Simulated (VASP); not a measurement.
A run of VASP 6.6.1:

Contents of INCAR:

```
SYSTEM = Al3BP4
PREC = Accurate ; ENCUT = 520
EDIFF = 1E-6 ; ISMEAR = 0
SIGMA = 0.02 ; LREAL = Auto
LASPH = .TRUE. ; NELM = 60
ALGO = Normal ; ISIF = 2
LWAVE = .FALSE. ; LCHARG = .FALSE.
GGA = PE ; NBANDS = 46
```

File KPOINTS:

```
regular mesh
0
G
  4 4 6
  0 0 0
```

POSCAR

```
Al3BP4
1.0
    7.4312877545      0.0000000000      0.0000000000
    0.0000000000      6.4330266910      0.0000000000
    0.0000000000      0.0000000000      6.1194445222
Al B P
6 2 8
Direct
    0.5000000000      0.8464763012      0.9976632454
    0.7475112270      0.6727793778      0.4989567206
    0.2524887730      0.6727793778      0.4989567206
    0.0000000000      0.1535236988      0.4976632454
    0.2475112270      0.3272206222      0.9989567206
    0.7524887730      0.3272206222      0.9989567206
    0.0000000000      0.8288054037      0.9983944339
    0.5000000000      0.1711945963      0.4983944339
    0.0000000000      0.8213518396      0.3278249925
    0.2210181706      0.6807675066      0.8877249390
    0.7789818294      0.6807675066      0.8877249390
    0.5000000000      0.8786294446      0.3877540089
    0.5000000000      0.1786481604      0.8278249925
    0.7210181706      0.3192324934      0.3877249390
    0.2789818294      0.3192324934      0.3877249390
    0.0000000000      0.1213705554      0.8877540089
```

Potentials or basis: VASP PAW PBE potentials, release 64 (Al, B, P).

Command:

```console
$ cat potpaw_PBE.64/Al/POTCAR potpaw_PBE.64/B/POTCAR potpaw_PBE.64/P/POTCAR > POTCAR
$ mpirun -np 1 vasp_std > vasp.out
```

Hardware: 1 thread of Intel(R) Xeon(R) 6975P-C (Granite Rapids), with other jobs on the host.

Question: How long does it take, and how much memory?

Answer: Run time: 3.8 min on 1 thread of Intel(R) Xeon(R) 6975P-C (Granite Rapids) (shared host), peak memory 0.51 GiB. Counts: scf iterations 15, k points 36.
